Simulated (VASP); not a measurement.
Write the native input for VASP 6.6.1 that does the following.

* Task: single point
* Functional: PBEsol
* Potentials or basis: VASP PAW PBE potentials, release 64 (Al, Ga_d, N)
* Cutoff: 600 eV
* k mesh: 4 × 4 × 4
* Occupations: gaussian, width 0.01 eV
* Spin: no spin polarisation
* Dipole correction: no
* Further INCAR settings: ALGO = Normal; EDIFF = 1e-06; NBANDS = 21

The structure of AlGaN2 lies in POSCAR:

```
AlGaN2
1.0
    1.5677238935      0.9051258119      5.1201613484
   -1.5677238935      0.9051258119      5.1201613484
    0.0000000000     -1.8102516238      5.1201613484
Al Ga N
1 1 2
Direct
    1.0002576467      0.0002576467      0.0002576467
    0.4997971947      0.4997971947      0.4997971947
    0.3723428200      0.3723428200      0.3723428200
    0.8776023386      0.8776023386      0.8776023386
```

The input as run:

INCAR

```
  PREC = Accurate
  ENCUT = 600
  EDIFF = 1E-6
  ISMEAR = 0
  SIGMA = 0.01
  LREAL = F
  LASPH = T
  NELM = 120
  ALGO = Normal
  ISIF = 2
  LWAVE = F
  LCHARG = F
  GGA = PS
  NBANDS = 21
  GGA_COMPAT = F
```

KPOINTS

```
Automatic mesh
0
Gamma
  4 4 4
```

Potentials or basis: VASP PAW PBE potentials, release 64 (Al, Ga_d, N).

Launch:

```bash
$ cat potpaw_PBE.64/Al/POTCAR potpaw_PBE.64/Ga_d/POTCAR potpaw_PBE.64/N/POTCAR > POTCAR
$ mpirun -np 1 vasp_std > vasp.out
```

It gave:

* Pressure: 0.3 GPa
* Largest force: 0.064 eV/Å
* Band gap on the k mesh: 2.66 eV

Caveat: the k points lie up to 0.59 Å⁻¹ apart; the PAW data sets were made with another functional, which shifts forces and pressure a little.

It took 80 s on 1 thread of Intel Xeon 8481C, on a shared host, peak memory 0.32 GiB.
